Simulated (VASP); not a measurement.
# FeBrF in VASP: single point with HSE06

Aim: the single point of FeBrF with HSE06.

Everything below comes from runs of VASP 6.6.1. Logs are shortened: lines on timing, memory, paths and dates and some standing lists are left out, and cuts for length are marked.

### 1 The cell of the first run

The cell holds a slab with vacuum, 3 atoms: a = 3.279 Å, b = 3.279 Å, c = 29.260 Å, α = 90.00°, β = 90.00°, γ = 120.00°.

### 2 Single point, HSE06

POSCAR

```
FeBrF
1.0
    3.2785532417      0.0000000000      0.0000000000
   -1.6392766209      2.8393103949      0.0000000000
    0.0000000000      0.0000000000     29.2595166400
Fe F Br
1 1 1
Direct
    0.3333333333      0.6666666667      0.3088073818
    0.6666666667      0.3333333333      0.3513093630
    0.6666666667      0.3333333333      0.2626599481
```

INCAR.step1

```
SYSTEM = FeBrF
PREC     = Accurate       ! precision mode
ENCUT    = 520            ! plane-wave cutoff, eV
EDIFF    = 1E-5           ! SCF threshold, eV
ISMEAR   = 0              ! smearing method
SIGMA    = 0.01           ! smearing width, eV
LREAL    = .FALSE.        ! projectors in reciprocal space
LASPH    = .TRUE.         ! aspherical terms in the spheres
NELM     = 60             ! most SCF steps
ALGO     = Normal         ! electronic algorithm
ISIF     = 2              ! what is computed and relaxed
LWAVE    = .TRUE.         ! write WAVECAR
LCHARG   = .FALSE.        ! write CHGCAR
LDIPOL   = .TRUE.       
IDIPOL   = 3            
DIPOL    = 0.5 0.5 0.308
NBANDS   = 18             ! bands
GGA      = PE             ! functional
```

INCAR.step2

```
SYSTEM = FeBrF
PREC     = Accurate       ! precision mode
ENCUT    = 520            ! plane-wave cutoff, eV
EDIFF    = 1E-6           ! SCF threshold, eV
ISMEAR   = 0              ! smearing method
SIGMA    = 0.01           ! smearing width, eV
LREAL    = .FALSE.        ! projectors in reciprocal space
LASPH    = .TRUE.         ! aspherical terms in the spheres
NELM     = 60             ! most SCF steps
ALGO     = Normal         ! electronic algorithm
ISIF     = 2              ! what is computed and relaxed
LWAVE    = .FALSE.        ! write WAVECAR
LCHARG   = .FALSE.        ! write CHGCAR
LDIPOL   = .TRUE.       
IDIPOL   = 3            
DIPOL    = 0.5 0.5 0.308
GGA      = PE             ! functional
LHFCALC  = .TRUE.         ! exact exchange
HFSCREEN = 0.2079         ! screening, 1/A
PRECFOCK = Normal       
NBANDS   = 18             ! bands
ISTART   = 1
```

KPOINTS

```
regular mesh
0
G
  6 6 1
  0 0 0
```

Potentials or basis: VASP PAW PBE potentials, release 64 (Fe, F, Br).

Launch:

```sh
$ cat potpaw_PBE.64/Fe/POTCAR potpaw_PBE.64/F/POTCAR potpaw_PBE.64/Br/POTCAR > POTCAR
$ cp INCAR.step1 INCAR
$ mpirun -np 1 vasp_std > vasp.out
$ cp INCAR.step2 INCAR
$ mpirun -np 1 vasp_std > vasp.out
```

OUTCAR:

```text
SYSTEM = FeBrF
   PREC = Accurate
   ENCUT = 520
   EDIFF = 1E-6
   ISMEAR = 0
   LREAL = .FALSE.
   LASPH = .TRUE.
   NELM = 60
   ISIF = 2
   GGA = PE
   LHFCALC = .TRUE.
   HFSCREEN = 0.2079
   PRECFOCK = Normal
   ISTART = 1

 ion  position               nearest neighbor table
   1  0.333  0.667  0.309-   2 2.26   2 2.26   2 2.26   3 2.33   3 2.33   3 2.33
   2  0.667  0.333  0.351-   1 2.26   1 2.26   1 2.26
   3  0.667  0.333  0.263-   1 2.33   1 2.33   1 2.33

  LATTYP: Found a hexagonal cell.
 ALAT       =     3.2785532417
 C/A-ratio  =     8.9245208124

  Lattice vectors:

 A1 = (   3.2785532417,   0.0000000000,   0.0000000000)
 A2 = (  -1.6392766209,   2.8393103949,   0.0000000000)
 A3 = (   0.0000000000,   0.0000000000,  29.2595166400)

Analysis of symmetry for initial positions (statically):
=====================================================================
 Subroutine PRICEL returns:
 Original cell was already a primitive cell.

 Routine SETGRP: Setting up the symmetry group for a
 hexagonal supercell.

 Subroutine GETGRP returns: Found  6 space group operations
 (whereof  6 operations were pure point group operations)
 out of a pool of 24 trial point group operations.

The static configuration has the point symmetry C_3v.

Analysis of symmetry for dynamics (positions and initial velocities):
=====================================================================
 Subroutine PRICEL returns:
 Original cell was already a primitive cell.

 Routine SETGRP: Setting up the symmetry group for a
 hexagonal supercell.

 Subroutine GETGRP returns: Found  6 space group operations
 (whereof  6 operations were pure point group operations)
 out of a pool of 24 trial point group operations.

The dynamic configuration has the point symmetry C_3v.

 Subroutine INISYM returns: Found  6 space group operations
 (whereof  6 operations are pure point group operations),
 and found     1 'primitive' translations

----------------------------------------------------------------------------------------

                                     Primitive cell

  volume of cell :     272.3719

  direct lattice vectors                    reciprocal lattice vectors
     3.278553242  0.000000000  0.000000000     0.305012585  0.176099098  0.000000000
    -1.639276621  2.839310395  0.000000000     0.000000000  0.352198196  0.000000000
     0.000000000  0.000000000 29.259516640     0.000000000  0.000000000  0.034176915

[... 80 lines left out ...]
   EMIN   =  10.00;   EMAX   =-10.00  energy-range for DOS
   EFERMI =   0.00;   METHOD = LEGACY
   ISMEAR =     0;   SIGMA  =   0.01  broadening in eV -4-tet -1-fermi 0-gaus
   EFERMI_NEDOS =   21; number of points for ismear=-14 and -15
   IALGO  =     38    algorithm
   IMIX   =      1    mixing-type and parameters
     AMIX     =   0.40;   BMIX     =  1.00
     AMIX_MAG =   1.60;   BMIX_MAG =  1.00
  volume/ion in A,a.u.               =      90.79       612.69
  Fermi-wavevector in a.u.,A,eV,Ry     =   0.707666  1.337295  6.813677  0.500791
  Thomas-Fermi vector in A             =   1.793775
   LORBIT       =      0    0 simple, 1 ext, 2 COOP (PROOUT), +10 PAW based schemes
   GGA     = PE    functional components
   LHFCALC =     T    Hartree Fock is set to
   PRECFOCK=normal    Normal, Fast or Accurate (Low or Medium for compatibility)
   ENCUT4O =  -1.0   cutoff for four orbital integrals eV
   NKREDX  =     1    reduce k-point grid by
   NKREDY  =     1    reduce k-point grid by
   NKREDZ  =     1    reduce k-point grid by
   AEXX    =    0.2500 exact exchange contribution
   HFSCREEN=    0.2079 screening length (either q_TF or 0.3 A-1)
   HFSCREENC=   0.2079 screening length for correlation (either q_TF or 0.3 A-1)
   ENCUTFOCK=  -1.0 apply spherical cutoff to Coloumb kernel
   IVDW    =     0    specifies the selected vdW correction
   LEPSILON=     F    determine dielectric tensor
   LRPA    =     F    only Hartree local field effects (RPA)
 non-spin polarized calculation
 Gauss-broadening in eV      SIGMA  =   0.01
  energy-cutoff  :      520.00
  volume of cell :      272.37
 maximum number of plane-waves:      7416
  NGX = 20; NGY = 20; NGZ =180

 number of electron      22.0000010 magnetization

 dipolmoment           0.000000      0.000000      0.211716 electrons x Angstroem

 Free energy of the ion-electron system (eV)
  ---------------------------------------------------
  ext. energy  EPLUGINS =         0.00000000
  ---------------------------------------------------
  free energy    TOTEN  =       -18.20841312 eV

  energy without entropy =      -18.20841312  energy(sigma->0) =      -18.20841312

 E-fermi :  -6.1900     XC(G=0):  -1.7103

 val. band max:       -6.2723959999   @ k =   0.1667   0.0000   0.0000
 cond. band min:      -2.8804949640   @ k =   0.3333   0.0000   0.0000
 fundamental gap:      3.3919010359
 Fermi energy:        -6.1900045173

 k-point     1 :       0.0000    0.0000    0.0000
  band No.  band energies     occupation
      1     -29.3210      2.00000
      2     -24.0427      2.00000
      3     -12.2464      2.00000
      4      -9.6789      2.00000
      5      -9.6789      2.00000
      6      -8.2987      2.00000
[... 124 lines left out ...]
      5     -10.8595      2.00000
      6      -9.9271      2.00000
[... 10 lines left out ...]
     17       5.3457      0.00000
     18       5.4145      0.00000

------------------------ aborting loop because EDIFF is reached ----------------------------------------

 vacuum level on the upper side and lower side of the slab       (xc-potential included)         2.022        -2.020

  FORCE on cell =-STRESS in cart. coord.  units (eV):
  Direction    XX          YY          ZZ          XY          YZ          ZX
  --------------------------------------------------------------------------------------
  -------------------------------------------------------------------------------------
  Total        0.9936142      0.9936142      1.1778097     -0.0000000      0.0000000      0.0000000
  in kB        5.8447522      5.8447522      6.9282483     -0.0000000      0.0000000      0.0000000
  external PRESSURE =       6.2059176 kB  Pullay stress =       0.0000000 kB

 VOLUME and BASIS-vectors are now :
 -----------------------------------------------------------------------------
  energy-cutoff  :      520.00
  volume of cell :      272.37
      direct lattice vectors                 reciprocal lattice vectors
     3.278553242  0.000000000  0.000000000     0.305012585  0.176099098  0.000000000
    -1.639276621  2.839310395  0.000000000     0.000000000  0.352198196  0.000000000
     0.000000000  0.000000000 29.259516640     0.000000000  0.000000000  0.034176915

 POSITION                                       TOTAL-FORCE (eV/Angst)
 -----------------------------------------------------------------------------------
     -0.00000      1.89287      9.03555        -0.000000      0.000000      1.111336
      1.63928      0.94644     10.27914        -0.000000     -0.000000     -0.096967
      1.63928      0.94644      7.68530         0.000000     -0.000000     -1.014370
 -----------------------------------------------------------------------------------
    total drift:                               -0.000000     -0.000001      0.001403

  FREE ENERGIE OF THE ION-ELECTRON SYSTEM (eV)
  ---------------------------------------------------
  free  energy   TOTEN  =       -18.2084131249 eV

  energy  without entropy=      -18.2084131249  energy(sigma->0) =      -18.20841312

 vacuum level on the upper side and lower side of the slab         3.634        -0.480
```

OUTCAR.step1:

```text
SYSTEM = FeBrF
   PREC = Accurate
   ENCUT = 520
   EDIFF = 1E-5
   ISMEAR = 0
   LREAL = .FALSE.
   LASPH = .TRUE.
   NELM = 60
   ISIF = 2
[... 355 lines left out ...]
      1.63928      0.94644     10.27914        -0.000000     -0.000000      0.102334
      1.63928      0.94644      7.68530         0.000000      0.000000      0.427848
 -----------------------------------------------------------------------------------
    total drift:                               -0.000001     -0.000000     -0.000148

  FREE ENERGIE OF THE ION-ELECTRON SYSTEM (eV)
  ---------------------------------------------------
  free  energy   TOTEN  =       -12.5171707962 eV

  energy  without entropy=      -12.5171707962  energy(sigma->0) =      -12.51717080

 vacuum level on the upper side and lower side of the slab         3.549        -0.498
```

Wall time 30 min (1 thread of Intel Xeon Platinum 8488C (Sapphire Rapids), shared host); peak memory 0.53 GiB.

Results:

```
Free energy            : -18.2084 eV
Largest force          : 1.111 eV/Å
Band gap on the k mesh : 3.39 eV, indirect (least direct gap 3.40 eV)
```

Forces on the atoms (eV/Å):
```
Fe   0.000  0.000  1.111
F    0.000  0.000 -0.097
Br   0.000  0.000 -1.014
```

Caveat: the PAW data sets were made with another functional, which shifts forces and pressure a little.
